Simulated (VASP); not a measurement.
A run of VASP 6.6.1 is set up as follows.

The input INCAR:

```
SYSTEM = Ca2I
PREC     = Accurate       ! precision mode
ENCUT    = 520            ! plane-wave cutoff, eV
EDIFF    = 1E-6           ! SCF threshold, eV
ISMEAR   = 0              ! smearing method
SIGMA    = 0.1            ! smearing width, eV
LREAL    = .False.        ! projectors in reciprocal space
LASPH    = .True.         ! aspherical terms in the spheres
NELM     = 60             ! most SCF steps
ALGO     = Normal         ! electronic algorithm
ISIF     = 2              ! what is computed and relaxed
LWAVE    = .False.        ! write WAVECAR
LCHARG   = .False.        ! write CHGCAR
GGA      = PE             ! functional
NBANDS   = 20             ! bands
```

File KPOINTS:

```
regular mesh
0
Gamma
  6 6 6
  0 0 0
```

Contents of POSCAR:

```
Ca2I
1.0
    1.9026404078      1.0984899516      7.3667356686
   -1.9026404078      1.0984899516      7.3667356686
    0.0000000000     -2.1969799032      7.3667356686
Ca I
2 1
Direct
    0.7484000000      0.7484000000      0.7484000000
    0.5849000000      0.5849000000      0.5849000000
    0.0000000000      0.0000000000      0.0000000000
```

Potentials or basis: VASP PAW PBE potentials, release 64 (Ca_sv, I).

Launch:

```console
$ cat potpaw_PBE.64/Ca_sv/POTCAR potpaw_PBE.64/I/POTCAR > POTCAR
$ mpirun -np 1 vasp_std > vasp.out
```

Question: Estimate the band gap on the k mesh.

Answer: Zero (an odd number of electrons rules out a gap without spin polarisation).

Question: What does it give for the largest force?

Answer: 3.090 eV/Å.

Question: Estimate the pressure.

Answer: 12.7 GPa.

Stress tensor (GPa, compression positive):
```
11.72  0.00  0.00
 0.00 11.72  0.00
 0.00  0.00 14.52
```

Caveat: the cell stands under pressure; spin-orbit coupling is left out, which moves the levels of the heavy elements; forces of over 1 eV/Å act on the atoms, so gaps and moduli don't describe the material at rest.

Time and hardware: the PBE single point behind this (3 atoms in its input) took 1.8 min (wall time) on one MPI rank of Intel Xeon Platinum 8488C (Sapphire Rapids). The host was shared with other jobs, which can slow a run.
